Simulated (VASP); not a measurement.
A run of VASP 6.6.1 is set up as follows.

File INCAR:

```
SYSTEM = Si4IrPd
ALGO = Normal ; EDIFF = 1E-6
ENCUT = 500 ; GGA = PE
GGA_COMPAT = .False. ; ISIF = 2
ISMEAR = 0 ; LASPH = .True.
LCHARG = .False. ; LREAL = .False.
LWAVE = .False. ; NBANDS = 26
NELM = 120 ; PREC = Accurate
SIGMA = 0.2
```

File KPOINTS:

```
k-points
0
Gamma
  5 5 5
  0 0 0
```

POSCAR

```
Si4IrPd
1.0
   -2.5104946588      2.5104946588      3.7094670199
    2.5104946588     -2.5104946588      3.7094670199
    2.5104946588      2.5104946588     -3.7094670199
Si Pd Ir
4 1 1
Direct
    0.5000000000      0.5000000000      0.5000000000
    0.0000000000      0.0000000000      0.5000000000
    0.5000000000      0.0000000000      0.0000000000
    0.0000000000      0.5000000000      0.0000000000
    0.0000000000      0.0000000000      0.0000000000
    0.5000000000      0.5000000000      0.0000000000
```

Potentials or basis: VASP PAW PBE potentials, release 64 (Si, Pd, Ir).

The run is started by

```console
$ cat potpaw_PBE.64/Si/POTCAR potpaw_PBE.64/Pd/POTCAR potpaw_PBE.64/Ir/POTCAR > POTCAR
$ mpirun -np 1 vasp_std > vasp.out
```

Task: Predict the band gap on the k mesh.

Result: Zero (an odd number of electrons rules out a gap without spin polarisation).

Task: What does it give for the pressure?

Result: -0.1 GPa.

Stress tensor (GPa, compression positive):
```
-0.17  0.00  0.00
 0.00 -0.17  0.00
 0.00  0.00  0.04
```

Caveat: spin-orbit coupling is left out, which moves the levels of the heavy elements; an odd number of electrons without spin polarisation forces a metal; a magnetic or distorted state may lie lower.

The PBE single point behind this (6 atoms in its input) took 49 s on one MPI rank of Intel Xeon 8481C. The host was shared, so the time is rough.
